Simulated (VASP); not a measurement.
Here is a VASP 6.6.1 calculation.

File INCAR:

```
SYSTEM = Co14NiW5
ALGO = Normal
EDIFF = 1E-6
ENCUT = 400
GGA = PE
GGA_COMPAT = .False.
ISIF = 2
ISMEAR = -1
ISYM = -1
LASPH = .True.
LCHARG = .False.
LREAL = Auto
LWAVE = .False.
NBANDS = 119
NELM = 120
PREC = Accurate
SIGMA = 0.2809
```

Contents of KPOINTS:

```
explicit points
1
Reciprocal
  0.25000000   0.25000000   0.25000000 1
```

POSCAR

```
Co14NiW5
1.0
    6.4067140000     -0.0639040000     -0.2633820000
   -0.0639040000      6.1558140000      0.0545630000
   -0.2633820000      0.0545630000      6.6380590000
Co W Ni
14 5 1
Direct
    0.7521802822      0.9713740960      0.5623970294
    0.4840406079      0.2816011911      0.5876798591
    0.2828761738      0.5134962914      0.8117269814
    0.3449127619      0.3404697701      0.2475986973
    0.5824377788      0.6505111663      0.6173846581
    0.5683806328      0.0739170911      0.1782147597
    0.3075990209      0.6991595099      0.1268608497
    0.9008350662      0.2100149470      0.8768398557
   -0.0051224691      0.6189262975      0.0375801659
    0.5836350115      0.4421398801      0.9730357140
    0.2969329019      0.9586745300      0.4416932153
    0.7864254245      0.7291237714      0.2652605409
    0.8971676390      0.4979992046      0.7020348081
    0.2858629388      0.1006991257      0.9396238729
    0.1491480981      0.5834696969      0.4470471063
    0.0528757611      0.8582942960      0.7632998459
    0.5804735595      0.8622320736      0.8634113253
    0.9795503439      1.0724227286      0.1916562247
    0.7865175593      0.3223173037      0.3592223222
    0.1113399335      0.1596928267      0.5850251730
```

Potentials or basis: VASP PAW PBE potentials, release 64 (Co, W_sv, Ni).

The run is started by

```sh
$ cat potpaw_PBE.64/Co/POTCAR potpaw_PBE.64/W_sv/POTCAR potpaw_PBE.64/Ni/POTCAR > POTCAR
$ mpirun -np 1 vasp_std > vasp.out
```

Task: What does it give for the largest force?

Result: 4.979 eV/Å.

Task: Estimate the pressure.

Result: 1.1 GPa.

Forces in eV/Å, atoms in the order of the input:
```
Co  -0.021  1.283 -1.186
Co   0.386 -0.715  1.009
Co  -1.174 -0.110 -0.680
Co  -0.527 -0.062 -0.229
Co  -1.231 -2.230 -3.119
Co   0.124 -1.753  0.427
Co   2.331  1.776  0.362
Co  -1.182 -0.896 -0.093
Co  -1.744 -1.883  0.382
Co   1.488 -0.256  0.858
Co   3.032 -2.436 -1.665
Co  -1.571  0.030  0.650
Co  -0.520  0.736 -1.241
Co   0.507  1.407 -0.373
W    0.348  0.698 -0.548
W    0.080 -2.075  1.747
W    0.200  1.796  3.142
W    3.352 -3.664 -0.358
W   -2.559  3.592  1.232
Ni  -1.320  4.761 -0.315
```

Caveat: the atoms stand as in a frame of molecular dynamics; spin-orbit coupling is left out, which moves the levels of the heavy elements; the run has no spin polarisation. Spin polarisation is off, so any magnetic state and its effect on volume and gap are missing.

The PBE single point behind this (20 atoms in its input) took 4.2 min on one MPI rank of AMD EPYC 7R13. The host was shared with other jobs.
